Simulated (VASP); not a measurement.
# TaN (P-6m2) in VASP: single point with r2SCAN

Aim: the single point of TaN with r2SCAN.

Everything below comes from runs of VASP 6.6.1. Logs are shortened: lines on timing, memory, paths and dates and some standing lists are left out, and cuts for length are marked.

## 1. The cell of the first run

Symmetry: P-6m2, No. 187, hexagonal system. The conventional cell has a = 2.783 Å, b = 2.783 Å, c = 2.731 Å, α = 90.00°, β = 90.00°, γ = 120.00°. Within 2.8 Å of Ta (site symmetry -6m2) lie 6 N at 2.11 Å and 8 Ta at 2.73 to 2.78 Å. Within 2.8 Å of N (site symmetry -6m2) lie 6 Ta at 2.11 Å and 8 N at 2.73 to 2.78 Å.

## 2. Single point, r2SCAN (9.16 Å³/atom)

POSCAR reads:

```
TaN
1.0
    2.7830740808      0.0000000000      0.0000000000
   -1.3915370404      2.4102128546      0.0000000000
    0.0000000000      0.0000000000      2.7309743278
Ta N
1 1
Direct
    0.3333333333      0.6666666667      0.5000000000
    0.0000000000      0.0000000000      0.0000000000
```

INCAR.step1 reads:

```
SYSTEM = TaN
PREC = Accurate
ENCUT = 660
ISMEAR = -1
SIGMA = 0.03
LREAL = .FALSE.
LASPH = .TRUE.
NELM = 120
NBANDS = 15
GGA = PE
ALGO = Normal
EDIFF = 1E-5
LWAVE = .TRUE.
LCHARG = .FALSE.
GGA_COMPAT = .FALSE.
```

INCAR.step2 reads:

```
SYSTEM = TaN
PREC = Accurate
ENCUT = 660
EDIFF = 1E-6
ISMEAR = -1
SIGMA = 0.03
LREAL = .FALSE.
LASPH = .TRUE.
NELM = 120
ALGO = Normal
ISIF = 2
LWAVE = .FALSE.
LCHARG = .FALSE.
METAGGA = R2SCAN
LMIXTAU = .TRUE.
NBANDS = 15
ISTART = 1
GGA_COMPAT = .FALSE.
```

KPOINTS reads:

```
Automatic mesh
0
G
  11 11 10
  0 0 0
```

Potentials or basis: VASP PAW PBE potentials, release 64 (Ta_pv, N).

Launch:

```console
$ cat potpaw_PBE.64/Ta_pv/POTCAR potpaw_PBE.64/N/POTCAR > POTCAR
$ cp INCAR.step1 INCAR
$ mpirun -np 1 vasp_std > vasp.out
$ cp INCAR.step2 INCAR
$ mpirun -np 1 vasp_std > vasp.out
```

OUTCAR:

```text
SYSTEM = TaN
   PREC = Accurate
   ENCUT = 660
   EDIFF = 1E-6
   ISMEAR = -1
   LREAL = .FALSE.
   LASPH = .TRUE.
   NELM = 120
   ISIF = 2
   METAGGA = R2SCAN
   ISTART = 1

 ion  position               nearest neighbor table
   1  0.333  0.667  0.500-   2 2.11   2 2.11   2 2.11   2 2.11   2 2.11   2 2.11
   2  0.000  0.000  0.000-   1 2.11   1 2.11   1 2.11   1 2.11   1 2.11   1 2.11

  LATTYP: Found a hexagonal cell.
 ALAT       =     2.7830740808
 C/A-ratio  =     0.9812797822

  Lattice vectors:

 A1 = (   2.7830740808,   0.0000000000,   0.0000000000)
 A2 = (  -1.3915370404,   2.4102128546,   0.0000000000)
 A3 = (   0.0000000000,   0.0000000000,   2.7309743278)

Analysis of symmetry for initial positions (statically):
=====================================================================
 Subroutine PRICEL returns:
 Original cell was already a primitive cell.

 Routine SETGRP: Setting up the symmetry group for a
 hexagonal supercell.

 Subroutine GETGRP returns: Found 12 space group operations
 (whereof 12 operations were pure point group operations)
 out of a pool of 24 trial point group operations.

The static configuration has the point symmetry D_3h.

Analysis of symmetry for dynamics (positions and initial velocities):
=====================================================================
 Subroutine PRICEL returns:
 Original cell was already a primitive cell.

 Routine SETGRP: Setting up the symmetry group for a
 hexagonal supercell.

 Subroutine GETGRP returns: Found 12 space group operations
 (whereof 12 operations were pure point group operations)
 out of a pool of 24 trial point group operations.

The dynamic configuration has the point symmetry D_3h.

 Subroutine INISYM returns: Found 12 space group operations
 (whereof 12 operations are pure point group operations),
 and found     1 'primitive' translations

----------------------------------------------------------------------------------------

                                     Primitive cell

  volume of cell :      18.3188

  direct lattice vectors                    reciprocal lattice vectors
     2.783074081  0.000000000  0.000000000     0.359314905  0.207450557  0.000000000
    -1.391537040  2.410212855  0.000000000     0.000000000  0.414901115  0.000000000
     0.000000000  0.000000000  2.730974328     0.000000000  0.000000000  0.366169682

  length of vectors
     2.783074081  2.783074081  2.730974328     0.414901115  0.414901115  0.366169682

  position of ions in fractional coordinates (direct lattice)
     0.333333333  0.666666667  0.500000000
     0.000000000  0.000000000  0.000000000

  ion indices of the primitive-cell ions
   primitive index   ion index
                 1           1
                 2           2

----------------------------------------------------------------------------------------

 KPOINTS: Automatic mesh

Automatic generation of k-mesh.
 Grid dimensions read from file:
 generate k-points for:   11   11   10

 Generating k-lattice:

  Cartesian coordinates                     Fractional coordinates (reciprocal lattice)
     0.032664991  0.018859142  0.000000000     0.090909091  0.000000000  0.000000000
     0.000000000  0.037718283  0.000000000     0.000000000  0.090909091  0.000000000
     0.000000000  0.000000000  0.036616968     0.000000000  0.000000000  0.100000000

  Length of vectors
     0.037718283  0.037718283  0.036616968

  Shift w.r.t. Gamma in fractional coordinates (k-lattice)
     0.000000000  0.000000000  0.000000000

 Subroutine IBZKPT returns following result:
 ===========================================

 Found     96 irreducible k-points:

 Following reciprocal coordinates:
            Coordinates               Weight
  0.000000  0.000000  0.000000      1.000000
  0.090909  0.000000  0.000000      6.000000
  0.181818  0.000000  0.000000      6.000000
  0.272727  0.000000  0.000000      6.000000
  0.363636  0.000000  0.000000      6.000000
  0.454545  0.000000  0.000000      6.000000
[... 16 lines left out ...]
  0.090909  0.090909  0.100000     12.000000
  0.181818  0.090909  0.100000     24.000000
 [... further k-points ...]
   k-points           NKPTS =     96   k-points in BZ     NKDIM =     96   number of bands    NBANDS=     15
   number of dos      NEDOS =    301   number of ions     NIONS =      2
   total plane-waves  NPLWV =  13824
   dimension x,y,z NGX =    24 NGY =   24 NGZ =   24
   dimension x,y,z NGXF=    48 NGYF=   48 NGZF=   48
   ions per type =               1   1
   NGX,Y,Z   is equivalent  to a cutoff of  14.34, 14.34, 14.61 a.u.
   NGXF,Y,Z  is equivalent  to a cutoff of  28.67, 28.67, 29.22 a.u.
 SYSTEM =  TaN
   PREC   = accura    normal or accurate (medium, high low for compatibility)
   ISTART =      1    job   : 0-new  1-cont  2-samecut
   ICHARG =      0    charge: 1-file 2-atom 10-const
   ISPIN  =      1    spin polarized calculation?
   LNONCOLLINEAR =      F non collinear calculations
   LSORBIT =      F    spin-orbit coupling
   LASPH  =      T    aspherical Exc in radial PAW
   ENCUT  =  660.0 eV  48.51 Ry    6.96 a.u.   5.83  5.83  5.72*2*pi/ulx,y,z
   NELM   =    120;   NELMIN=  2; NELMDL=  0     # of ELM steps
   EDIFF  = 0.1E-05   stopping-criterion for ELM
   LREAL  =      F    real-space projection
   EDIFFG = 0.1E-04   stopping-criterion for IOM
   NSW    =      0    number of steps for IOM
   IBRION =     -1    ionic relax: 0-MD 1-quasi-New 2-CG
   NFREE  =      0    steps in history (QN), initial steepest desc. (CG)
   ISIF   =      2    stress and relaxation
   ISYM   =      2    0-nonsym 1-usesym 2-fastsym
   POTIM  = 0.5000    time-step for ionic-motion
   TEBEG  =    0.0;   TEEND  =   0.0 temperature during run
   PSTRESS=    0.0 pullay stress
   NELECT =      16.0000    total number of electrons
   NUPDOWN=      -1.0000    fix difference up-down
   EMIN   =  10.00;   EMAX   =-10.00  energy-range for DOS
   EFERMI =   0.00;   METHOD = LEGACY
   ISMEAR =    -1;   SIGMA  =   0.03  broadening in eV -4-tet -1-fermi 0-gaus
   EFERMI_NEDOS =   21; number of points for ismear=-14 and -15
   IALGO  =     38    algorithm
   IMIX   =      4    mixing-type and parameters
     AMIX     =   0.40;   BMIX     =  1.00
     AMIX_MAG =   1.60;   BMIX_MAG =  1.00
  volume/ion in A,a.u.               =       9.16        61.81
  Fermi-wavevector in a.u.,A,eV,Ry     =   1.564884  2.957203 33.318802  2.448863
  Thomas-Fermi vector in A             =   2.667442
   LORBIT       =      0    0 simple, 1 ext, 2 COOP (PROOUT), +10 PAW based schemes
   METAGGA = R2SCAN    functional components
   LHFCALC =     F    Hartree Fock is set to
   AEXX    =    0.0000 exact exchange contribution
   IVDW    =     0    specifies the selected vdW correction
   LEPSILON=     F    determine dielectric tensor
   LRPA    =     F    only Hartree local field effects (RPA)
 non-spin polarized calculation
  energy-cutoff  :      660.00
  volume of cell :       18.32
 maximum number of plane-waves:       720
 NGX is ok and might be reduce to    24

 number of electron      16.0000001 magnetization

 Free energy of the ion-electron system (eV)
  ---------------------------------------------------
  ext. energy  EPLUGINS =         0.00000000
  ---------------------------------------------------
  free energy    TOTEN  =       -59.62754287 eV

  energy without entropy =      -59.62742162  energy(sigma->0) =      -59.62748225

 E-fermi :  10.0115     XC(G=0): -15.3942

 val. band max:        9.9778616068   @ k =   0.0000   0.0000   0.4000
 cond. band min:      10.2241054756   @ k =   0.0909   0.0000   0.5000
 fundamental gap:      0.2462438689
 Fermi energy:        10.0114708078

 k-point     1 :       0.0000    0.0000    0.0000
  band No.  band energies     occupation
      1     -25.6568      2.00000
      2     -25.2820      2.00000
      3     -25.2820      2.00000
      4     -10.0852      2.00000
      5       4.3776      2.00000
      6       4.3776      2.00000
      7       4.7663      2.00000
      8       6.7051      2.00000
      9      13.7872      0.00000
     10      14.6113      0.00000
     11      14.6113      0.00000
     12      15.2485      0.00000
     13      15.2485      0.00000
     14      21.4061      0.00000
     15      25.5215      0.00000

 k-point     2 :       0.0909    0.0000    0.0000
  band No.  band energies     occupation
      1     -25.6353      2.00000
      2     -25.4510      2.00000
      3     -25.3158      2.00000
      4      -9.8478      2.00000
      5       3.8326      2.00000
      6       4.5560      2.00000
      7       5.0736      2.00000
      8       6.3778      2.00000
      9      14.1058      0.00000
     10      14.5926      0.00000
     11      14.6355      0.00000
     12      15.1284      0.00000
     13      15.5332      0.00000
     14      21.4062      0.00000
     15      25.3958      0.00000

 k-point     3 :       0.1818    0.0000    0.0000
  band No.  band energies     occupation
      1     -25.8830      2.00000
      2     -25.5776      2.00000
      3     -25.4054      2.00000
      4      -9.2210      2.00000
      5       2.7449      2.00000
      6       5.0207      2.00000
      7       5.6065      2.00000
      8       5.7262      2.00000
      9      13.2245      0.00000
     10      14.7898      0.00000
     11      14.8203      0.00000
     12      16.1053      0.00000
     13      16.2656      0.00000
     14      21.4062      0.00000
     15      25.2671      0.00000

 k-point     4 :       0.2727    0.0000    0.0000
  band No.  band energies     occupation
      1     -26.4086      2.00000
      2     -25.5205      2.00000
      3     -25.5011      2.00000
      4      -8.4089      2.00000
      5       1.6744      2.00000
      6       4.7520      2.00000
      7       5.5862      2.00000
      8       6.2269      2.00000
      9      12.8532      0.00000
     10      14.4441      0.00000
     11      15.2348      0.00000
     12      16.5099      0.00000
     13      17.9412      0.00000
     14      21.4060      0.00000
     15      25.6476      0.00000
[... 307 lines left out ...]
 k-point    22 :       0.4545    0.0000    0.1000
  band No.  band energies     occupation
      1     -27.0813      2.00000
      2     -25.6671      2.00000
      3     -25.5341      2.00000
      4      -7.2128      2.00000
      5       0.4456      2.00000
      6       3.5915      2.00000
      7       5.8590      2.00000
      8       6.3833      2.00000
      9      14.3223      0.00000
     10      14.4945      0.00000
     11      16.6142      0.00000
     12      16.8606      0.00000
     13      20.2423      0.00000
     14      21.4050      0.00000
     15      24.8606      0.00000

 k-point    23 :       0.0909    0.0909    0.1000
  band No.  band energies     occupation
      1     -25.7962      2.00000
      2     -25.6934      2.00000
      3     -25.3731      2.00000
      4      -9.1693      2.00000
      5       3.2270      2.00000
      6       4.4028      2.00000
      7       4.9740      2.00000
      8       6.7158      2.00000
      9      12.8056      0.00000
     10      13.4253      0.00000
     11      15.6973      0.00000
     12      16.1868      0.00000
     13      16.6494      0.00000
     14      21.4062      0.00000
     15      25.0982      0.00000

 k-point    24 :       0.1818    0.0909    0.1000
  band No.  band energies     occupation
      1     -26.1738      2.00000
      2     -25.6876      2.00000
      3     -25.5001      2.00000
      4      -8.5165      2.00000
      5       2.2322      2.00000
      6       4.2660      2.00000
      7       5.3080      2.00000
      8       6.7321      2.00000
      9      12.3439      0.00000
     10      13.7475      0.00000
     11      15.9418      0.00000
     12      16.4805      0.00000
     13      18.1885      0.00000
     14      21.4062      0.00000
     15      25.0074      0.00000

 [... further k-points ...]

------------------------ aborting loop because EDIFF is reached ----------------------------------------

  FORCE on cell =-STRESS in cart. coord.  units (eV):
  Direction    XX          YY          ZZ          XY          YZ          ZX
  --------------------------------------------------------------------------------------
  -------------------------------------------------------------------------------------
  Total        9.4039390      9.4039390     10.6141928      0.0000000      0.0000000      0.0000000
  in kB      822.4748094    822.4748094    928.3244114      0.0000000      0.0000000      0.0000000
  external PRESSURE =     857.7580101 kB  Pullay stress =       0.0000000 kB

 VOLUME and BASIS-vectors are now :
 -----------------------------------------------------------------------------
  energy-cutoff  :      660.00
  volume of cell :       18.32
      direct lattice vectors                 reciprocal lattice vectors
     2.783074081  0.000000000  0.000000000     0.359314905  0.207450557  0.000000000
    -1.391537040  2.410212855  0.000000000     0.000000000  0.414901115  0.000000000
     0.000000000  0.000000000  2.730974328     0.000000000  0.000000000  0.366169682

 POSITION                                       TOTAL-FORCE (eV/Angst)
 -----------------------------------------------------------------------------------
     -0.00000      1.60681      1.36549         0.000000     -0.000000      0.000000
      0.00000      0.00000      0.00000        -0.000000      0.000000      0.000000
 -----------------------------------------------------------------------------------
    total drift:                                0.000000     -0.000000     -0.000000

  FREE ENERGIE OF THE ION-ELECTRON SYSTEM (eV)
  ---------------------------------------------------
  free  energy   TOTEN  =       -59.6275428747 eV

  energy  without entropy=      -59.6274216217  energy(sigma->0) =      -59.62748225
```

It took 86 s on 1 thread of Intel Xeon (Emerald Rapids), shared host; peak memory 0.18 GiB.

What came out:

```
Free energy            : -59.6275 eV
Pressure               : 85.8 GPa
Band gap on the k mesh : zero (bands 8 and 9 overlap by 0.64 eV)
```

Levels at points of the mesh, in eV from the Fermi level:
| k point | band 6 | band 7 | band 8 | band 9 | band 10 | band 11 |
| --- | --- | --- | --- | --- | --- | --- |
| (0.00, 0.00, 0.00) | -5.63 | -5.25 | -3.31 | 3.78 | 4.60 | 4.60 |
| (0.00, 0.00, 0.50) | -4.63 | -4.63 | -0.16 | -0.16 | 2.89 | 4.12 |

Caveat: the stress differs along the axes, from 82 to 93 GPa; the PAW data sets were made with another functional, which shifts forces and pressure a little; spin-orbit coupling is left out, which moves the levels of the heavy elements.

The gap in the log of VASP goes by the Fermi energy; the results here count the filled bands.